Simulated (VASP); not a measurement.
Set up this calculation in VASP 6.6.1, as the native input.

- Task: single point
- Functional: PBE
- Potentials or basis: VASP PAW PBE potentials, release 64 (Sn_d, O)
- Cutoff: 520 eV
- k mesh: 2 × 2 × 2, shifted
- Occupations: fermi-dirac, width 0.01 eV
- Spin: no spin polarisation
- Dipole correction: no
- Further INCAR settings: ALGO = Normal; EDIFF = 1e-06; NBANDS = 118

The structure of Sn8O15 (a cell with a defect) lies in POSCAR:

```
Sn8O15
1.0
    4.8274600300      4.8274600300      0.0000000000
   -4.8274600300      4.8274600300      0.0000000000
    0.0000000000      0.0000000000      6.4759066800
Sn O
8 15
Direct
    0.0077514600      0.4994635800      0.2549170000
    0.4974172500      0.0007113000      0.2495635800
   -0.0002260500      0.0001416600     -0.0005939300
    0.5027082300      0.5006098500     -0.0006156100
    0.0011311600      0.5009329700      0.7493867500
    0.4986709900      0.0006389700      0.7496397100
   -0.0021900900      0.0006624500      0.4992161900
    0.4997245300      0.5009182900      0.4993418100
    0.0034329200      0.8071785500      0.2512508600
    0.4894439200      0.3070052700      0.2499380300
    0.0004744700      0.1921115600      0.2501496000
    0.4898876600      0.6944621600      0.2496403900
    0.3057595600      0.0001695200     -0.0011315600
    0.8099494300      0.5013293400      0.0032666500
    0.1965016900      0.4998797300     -0.0009923300
    0.6923929800      0.0029868600      0.0003902500
    0.0001541400      0.8077444600      0.7478539200
    0.4951944300      0.3069596800      0.7487791000
    0.0014625400      0.1937042900      0.7480724200
    0.4981036900      0.6945486100      0.7499023800
    0.3052012500      0.0019492000      0.5000270100
    0.8025253000      0.5010176800      0.5007932900
    0.6914590700      0.0005039800      0.4989640600
```

These files were run (other wordings do the same):

INCAR

```
ALGO = Normal
EDIFF = 1E-6
ENCUT = 520
GGA = PE
GGA_COMPAT = False
ISIF = 2
ISMEAR = -1
LASPH = True
LCHARG = False
LREAL = False
LWAVE = False
NBANDS = 118
NELM = 120
PREC = Accurate
SIGMA = 0.01
```

KPOINTS

```
Automatic mesh
0
Gamma
  2 2 2
  0.5 0.5 0.5
```

Potentials or basis: VASP PAW PBE potentials, release 64 (Sn_d, O).

Run with:

```bash
$ cat potpaw_PBE.64/Sn_d/POTCAR potpaw_PBE.64/O/POTCAR > POTCAR
$ mpirun -np 1 vasp_std > vasp.out
```

It gave:

```
Pressure               : 1.8 GPa
Largest force          : 0.115 eV/Å
Band gap on the k mesh : 1.80 eV
```

Caveat: spin-orbit coupling is left out, which moves the levels of the heavy elements.

Run time: 5.1 min on 1 thread of Oxide Virtual Turin-like Processor, on a shared host, peak memory 0.35 GiB.
